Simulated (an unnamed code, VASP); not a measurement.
# CuAu: VASP beside the unnamed code

The input INCAR:

```
SYSTEM = CuAu
PREC = Accurate
ENCUT = 600
EDIFF = 1E-6
ISMEAR = 0
SIGMA = 0.15
LREAL = .FALSE.
LASPH = .TRUE.
NELM = 120
ALGO = Normal
ISIF = 2
LWAVE = .FALSE.
LCHARG = .TRUE.
GGA = PS
LELF = .TRUE.
LVHAR = .TRUE.
NBANDS = 18
GGA_COMPAT = .FALSE.
```

KPOINTS

```
regular mesh
0
G
  18 18 14
  0 0 0
```

File POSCAR:

```
CuAu
1.0
    2.8000000000      0.0000000000      0.0000000000
    0.0000000000      2.8000000000      0.0000000000
    0.0000000000      0.0000000000      3.6700000000
Cu Au
1 1
Direct
    0.5000000000      0.5000000000      0.5000000000
    0.0000000000     -0.1071428571      0.0000000000
```

Input for the unnamed code:

```yaml
crystal:
  lattice:
    - [2.8, 0.0, 0.0]
    - [0.0, 2.8, 0.0]
    - [0.0, 0.0, 3.67]
  atoms:
    - { symbol: Cu, position: [0.5, 0.5, 0.5] }
    - { symbol: Au, position: [0.0, -0.1071428571, 0.0] }
basis:
  ecutwfc: 420
kpoints:
  mp_grid: { grid: [18, 18, 14] }
hamiltonian:
  xc: pbesol
scf:
  occupations: { method: gaussian, width: 0.15 }
output:
  forces: true
  stress: true
  eigenvalues: true
```

Alike in both runs: task single point; functional PBEsol; k mesh 18 × 18 × 14; occupations gaussian, width 0.15 eV; no spin polarisation.

|  | VASP | unnamed code |
| --- | --- | --- |
| version | VASP 6.6.1 | unnamed code |
| potentials or method | VASP PAW PBE potentials, release 64 (Cu, Au) | scalar-relativistic, plane waves, PAW |
| plane-wave cutoff (eV) | 600 | 420 |
| valence electrons in the cell | 22 | 38 |

The unnamed code gave:

- gap on the k mesh at the Fermi level (eV): none
- pressure (GPa): 1.9
- traceless stress, the component that is largest in VASP (GPa): -3.75
- rms of the force components (eV/Å): 0.567

What did VASP give for the same quantities?

gap on the k mesh at the Fermi level (eV): none; pressure (GPa): 1.9; traceless stress, the component that is largest in VASP (GPa): -3.76; rms of the force components (eV/Å): 0.568.

VASP's potentials were made for PBE, not for PBEsol. Atom by atom the forces differ by 0.001 eV/Å (rms over components). A gap of «none» marks a metal or a gap that the smearing closes. The functional is the same, so the differences come from potentials, cutoffs and numerics. VASP's potentials hold 22 valence electrons a cell and the unnamed code's 38, so a difference there can come from the potentials and not from the codes.

Neither program's run includes spin-orbit coupling.

Cost of the runs:

|  | VASP | unnamed code |
| --- | --- | --- |
| wall time | not given | 37 s |
| run on | 1 core | 1 thread |
| processor | virtual AMD Turin | Arm Neoverse V2 |
| launch command | `mpirun -np 1 vasp_std > vasp.out` | `dft run input.yaml --threads 1 --pin off --max-ram 2560MiB --backend cpu --events-out ev --progress --plain --runs-dir out` |

Each time is that of a single run on a shared host, so it is rough. A time includes anything else that the run computed. The unnamed code was a development build.
